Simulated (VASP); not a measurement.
# BN (F-43m) in VASP: further runs

BN is run at these levels: r2SCAN+rVV10; tasks: single point, relaxation of cell and atoms.

All numbers are computed with VASP 6.6.1; they aren't measurements. Logs are shortened: lines on timing, memory, paths and dates and some standing lists are left out, and cuts for length are marked.

## (1) The cell of the first run

The structure is cubic, space group F-43m (No. 216). Conventional cell: a = 3.626 Å, b = 3.626 Å, c = 3.626 Å, α = 90.00°, β = 90.00°, γ = 90.00°. Within 2.1 Å of B (site symmetry -43m) lie 4 N at 1.57 Å. N (site symmetry -43m) has 4 B at 1.57 Å within 2.1 Å.

## (2) Single point, r2SCAN+rVV10

Input file POSCAR:

```
BN
1.0
    0.0000000000      1.8130010000      1.8130010000
    1.8130010000      0.0000000000      1.8130010000
    1.8130010000      1.8130010000      0.0000000000
B N
1 1
Direct
    0.0000000000      0.0000000000      0.0000000000
    0.2500000000      0.2500000000      0.2500000000
```

Input file INCAR.step1:

```
SYSTEM = BN
ALGO = Normal ; EDIFF = 1E-5
ENCUT = 660 ; GGA = PE
GGA_COMPAT = .False. ; ISMEAR = 0
LASPH = .True. ; LCHARG = .False.
LREAL = .False. ; LWAVE = .True.
NBANDS = 11 ; NELM = 120
PREC = Accurate ; SIGMA = 0.1
```

Input file INCAR.step2:

```
SYSTEM = BN
ALGO = Normal ; BPARAM = 11.95
CPARAM = 0.0093 ; EDIFF = 1E-6
ENCUT = 660 ; GGA_COMPAT = .False.
ISIF = 2 ; ISMEAR = 0
ISTART = 1 ; IVDW_NL = 2
LASPH = .True. ; LCHARG = .False.
LMIXTAU = .True. ; LREAL = .False.
LUSE_VDW = .True. ; LWAVE = .False.
METAGGA = R2SCAN ; NBANDS = 11
NELM = 120 ; PREC = Accurate
SIGMA = 0.1
```

Input file KPOINTS:

```
k-points
0
Gamma
  8 8 8
  0 0 0
```

Potentials or basis: VASP PAW PBE potentials, release 64 (B, N).

Run with:

```bash
cat potpaw_PBE.64/B/POTCAR potpaw_PBE.64/N/POTCAR > POTCAR
cp INCAR.step1 INCAR
mpirun -np 1 vasp_std > vasp.out
cp INCAR.step2 INCAR
mpirun -np 1 vasp_std > vasp.out
```

OUTCAR:

```text
SYSTEM = BN
   BPARAM = 11.95
   EDIFF = 1E-6
   ENCUT = 660
   ISIF = 2
   ISMEAR = 0
   ISTART = 1
   IVDW_NL = 2
   LASPH = .True.
   LREAL = .False.
   METAGGA = R2SCAN
   NELM = 120
   PREC = Accurate

 ion  position               nearest neighbor table
   1  0.000  0.000  0.000-   2 1.57   2 1.57   2 1.57   2 1.57
   2  0.250  0.250  0.250-   1 1.57   1 1.57   1 1.57   1 1.57

  LATTYP: Found a face centered cubic cell.
 ALAT       =     3.6260020000

  Lattice vectors:

 A1 = (   0.0000000000,   1.8130010000,   1.8130010000)
 A2 = (   1.8130010000,   0.0000000000,   1.8130010000)
 A3 = (   1.8130010000,   1.8130010000,   0.0000000000)

Analysis of symmetry for initial positions (statically):
=====================================================================
 Subroutine PRICEL returns:
 Original cell was already a primitive cell.

 Routine SETGRP: Setting up the symmetry group for a
 face centered cubic supercell.

 Subroutine GETGRP returns: Found 24 space group operations
 (whereof 24 operations were pure point group operations)
 out of a pool of 48 trial point group operations.

The static configuration has the point symmetry T_d .

Analysis of symmetry for dynamics (positions and initial velocities):
=====================================================================
 Subroutine PRICEL returns:
 Original cell was already a primitive cell.

 Routine SETGRP: Setting up the symmetry group for a
 face centered cubic supercell.

 Subroutine GETGRP returns: Found 24 space group operations
 (whereof 24 operations were pure point group operations)
 out of a pool of 48 trial point group operations.

The dynamic configuration has the point symmetry T_d .

 Subroutine INISYM returns: Found 24 space group operations
 (whereof 24 operations are pure point group operations),
 and found     1 'primitive' translations

----------------------------------------------------------------------------------------

                                     Primitive cell

  volume of cell :      11.9186

  direct lattice vectors                    reciprocal lattice vectors
     0.000000000  1.813001000  1.813001000    -0.275785838  0.275785838  0.275785838
     1.813001000  0.000000000  1.813001000     0.275785838 -0.275785838  0.275785838
     1.813001000  1.813001000  0.000000000     0.275785838  0.275785838 -0.275785838

  length of vectors
[... 91 lines left out ...]
   TEBEG  =    0.0;   TEEND  =   0.0 temperature during run
   PSTRESS=    0.0 pullay stress
   NELECT =       8.0000    total number of electrons
   NUPDOWN=      -1.0000    fix difference up-down
   EMIN   =  10.00;   EMAX   =-10.00  energy-range for DOS
   EFERMI =   0.00;   METHOD = LEGACY
   ISMEAR =     0;   SIGMA  =   0.10  broadening in eV -4-tet -1-fermi 0-gaus
   EFERMI_NEDOS =   21; number of points for ismear=-14 and -15
   IALGO  =     38    algorithm
   IMIX   =      4    mixing-type and parameters
     AMIX     =   0.40;   BMIX     =  1.00
     AMIX_MAG =   1.60;   BMIX_MAG =  1.00
  volume/ion in A,a.u.               =       5.96        40.22
  Fermi-wavevector in a.u.,A,eV,Ry     =   1.433387  2.708709 27.954506  2.054598
  Thomas-Fermi vector in A             =   2.552911
   LORBIT       =      0    0 simple, 1 ext, 2 COOP (PROOUT), +10 PAW based schemes
   METAGGA = R2SCAN    functional components
   LHFCALC =     F    Hartree Fock is set to
   AEXX    =    0.0000 exact exchange contribution
   IVDW_NL    =     2    kernel type
   BPARAM     =11.9500
   IVDW    =     0    specifies the selected vdW correction
   LEPSILON=     F    determine dielectric tensor
   LRPA    =     F    only Hartree local field effects (RPA)
 non-spin polarized calculation
 Gauss-broadening in eV      SIGMA  =   0.10
  energy-cutoff  :      660.00
  volume of cell :       11.92
 maximum number of plane-waves:       477
 NGX is ok and might be reduce to    24

 number of electron       8.0000000 magnetization

 Free energy of the ion-electron system (eV)
  ---------------------------------------------------
  ext. energy  EPLUGINS =         0.00000000
  ---------------------------------------------------
  free energy    TOTEN  =       -19.07318012 eV

  energy without entropy =      -19.07318012  energy(sigma->0) =      -19.07318012

 E-fermi :   7.5570     XC(G=0): -13.6318

 val. band max:        7.1338005176   @ k =   0.0000   0.0000   0.0000
 cond. band min:      12.0545076015   @ k =   0.5000   0.5000   0.0000
 fundamental gap:      4.9207070839
 Fermi energy:         7.5570377804

 k-point     1 :       0.0000    0.0000    0.0000
  band No.  band energies     occupation
      1     -14.0656      2.00000
      2       7.1338      2.00000
      3       7.1338      2.00000
      4       7.1338      2.00000
      5      16.6060      0.00000
      6      16.6060      0.00000
      7      16.6060      0.00000
      8      18.0056      0.00000
      9      33.0236      0.00000
     10      35.7481      0.00000
     11      35.7481      0.00000
[... 309 lines left out ...]
 k-point    24 :      -0.3750    0.2500    0.1250
  band No.  band energies     occupation
      1      -9.0901      2.00000
      2      -2.8609      2.00000
      3       2.1230      2.00000
      4       3.5890      2.00000
      5      17.3784      0.00000
      6      18.9627      0.00000
      7      22.3433      0.00000
      8      23.8867      0.00000
      9      27.6301      0.00000
     10      34.2340      0.00000
     11      35.8855      0.00000

 [... further k-points ...]

------------------------ aborting loop because EDIFF is reached ----------------------------------------

  FORCE on cell =-STRESS in cart. coord.  units (eV):
  Direction    XX          YY          ZZ          XY          YZ          ZX
  --------------------------------------------------------------------------------------
  -------------------------------------------------------------------------------------
  Total       -0.3659649     -0.3659649     -0.3659649      0.0000000      0.0000000     -0.0000000
  in kB      -49.1955559    -49.1955559    -49.1955559      0.0000000      0.0000000     -0.0000000
  external PRESSURE =     -49.1955559 kB  Pullay stress =       0.0000000 kB

 VOLUME and BASIS-vectors are now :
 -----------------------------------------------------------------------------
  energy-cutoff  :      660.00
  volume of cell :       11.92
      direct lattice vectors                 reciprocal lattice vectors
     0.000000000  1.813001000  1.813001000    -0.275785838  0.275785838  0.275785838
     1.813001000  0.000000000  1.813001000     0.275785838 -0.275785838  0.275785838
     1.813001000  1.813001000  0.000000000     0.275785838  0.275785838 -0.275785838

 POSITION                                       TOTAL-FORCE (eV/Angst)
 -----------------------------------------------------------------------------------
      0.00000      0.00000      0.00000        -0.000000     -0.000000     -0.000000
      0.90650      0.90650      0.90650         0.000000      0.000000      0.000000
 -----------------------------------------------------------------------------------
    total drift:                                0.000000      0.000000      0.000000

  FREE ENERGIE OF THE ION-ELECTRON SYSTEM (eV)
  ---------------------------------------------------
  free  energy   TOTEN  =       -19.0731801243 eV

  energy  without entropy=      -19.0731801243  energy(sigma->0) =      -19.07318012
```

OUTCAR.step1:

```text
SYSTEM = BN
   EDIFF = 1E-5
   ENCUT = 660
   GGA = PE
   ISMEAR = 0
   LASPH = .True.
   LREAL = .False.
[... 557 lines left out ...]
      0.00000      0.00000      0.00000        -0.000000      0.000000      0.000000
      0.90650      0.90650      0.90650         0.000000     -0.000000     -0.000000
 -----------------------------------------------------------------------------------
    total drift:                                0.000000      0.000000      0.000000

  FREE ENERGIE OF THE ION-ELECTRON SYSTEM (eV)
  ---------------------------------------------------
  free  energy   TOTEN  =       -17.4569457616 eV

  energy  without entropy=      -17.4569457616  energy(sigma->0) =      -17.45694576
```

Run time: 37 s. Hardware: 1 thread of Intel Xeon 8481C, shared host; peak memory 0.21 GiB.

Results:

```
Free energy            : -19.0732 eV
Pressure               : -4.9 GPa
Band gap on the k mesh : 4.92 eV (least direct gap 9.47 eV)
```

Caveat: the cell stands under tension; the PAW data sets were made with another functional, which shifts forces and pressure a little. A k mesh can miss the band edges.

## (3) Relaxation of cell and atoms, r2SCAN+rVV10

POSCAR is that of step 2.

Input file INCAR.step1:

```
PREC = Accurate ; ENCUT = 660
ISMEAR = 0 ; SIGMA = 0.02
LREAL = False ; LASPH = True
NELM = 120 ; GGA = PE
ALGO = Normal ; EDIFF = 1E-5
LWAVE = True ; LCHARG = False
GGA_COMPAT = False ; IBRION = 2
ISIF = 3 ; EDIFFG = -0.005
NELMIN = 4 ; NSW = 100
```

Input file INCAR.step2:

```
PREC = Accurate ; ENCUT = 660
EDIFF = 1E-7 ; ISMEAR = 0
SIGMA = 0.02 ; LREAL = False
LASPH = True ; NELM = 120
ALGO = Normal ; ISIF = 3
LWAVE = False ; LCHARG = False
METAGGA = R2SCAN ; LMIXTAU = True
LUSE_VDW = True ; IVDW_NL = 2
BPARAM = 11.95 ; CPARAM = 0.0093
IBRION = 2 ; NSW = 100
EDIFFG = -0.002 ; ISTART = 1
GGA_COMPAT = False ; NELMIN = 4
```

Input file KPOINTS:

```
Automatic mesh
0
Gamma
  12 12 12
```

Potentials or basis: VASP PAW PBE potentials, release 64 (B, N).

Run with:

```bash
cat potpaw_PBE.64/B/POTCAR potpaw_PBE.64/N/POTCAR > POTCAR
cp INCAR.step1 INCAR
mpirun -np 1 vasp_std > vasp.out
cp INCAR.step2 INCAR
mpirun -np 1 vasp_std > vasp.out
```

It took 3.3 min on 1 thread of Intel Xeon 8481C, shared host; peak memory 0.21 GiB.

Results (log left out):

* Free energy: -19.0758 eV
* Relaxed volume: 5.88 Å³/atom
* Relaxed cell: a = 2.553 Å, b = 2.553 Å, c = 2.553 Å, α = 60.00°, β = 60.00°, γ = 60.00°
* Space group after relaxing (to 0.1 Å): F-43m (No. 216)
* Energy gained by relaxing: 1.2 meV/atom
* Ionic steps: 3
* Pressure after relaxing: 0.0 GPa
* Band gap on the k mesh: 4.94 eV (least direct gap 9.53 eV)

Step by step:
```tsv
step	energy change (eV)	largest force (eV/Å)	pressure (GPa)	volume (Å³)
1	0.0000	0.0000	-4.93	11.92
2	0.0004	0.0000	5.60	11.61
3	-0.0024	0.0000	0.00	11.77
```

Final structure:
```xyz
2
Lattice="0.0000 1.8053 1.8053 1.8053 0.0000 1.8053 1.8053 1.8053 0.0000" Properties=species:S:1:pos:R:3 pbc="T T T"
B     0.0000    0.0000    0.0000
N     0.9026    0.9026    0.9026
```

Levels at points of the mesh, in eV from the valence-band top:
```tsv
k point	band 1	band 2	band 3	band 4	band 5	band 6	band 7	band 8
(0.00, 0.00, 0.00)	-21.35	0.00	0.00	0.00	9.53	9.53	9.53	11.09
(0.50, 0.00, 0.00)	-17.03	-11.14	-2.02	-2.02	10.81	11.47	11.47	16.40
(0.50, 0.50, 0.00)	-15.60	-9.36	-5.12	-5.12	4.94	9.80	19.31	19.31
```

Caveat: the PAW data sets were made with another functional, which shifts forces and pressure a little.
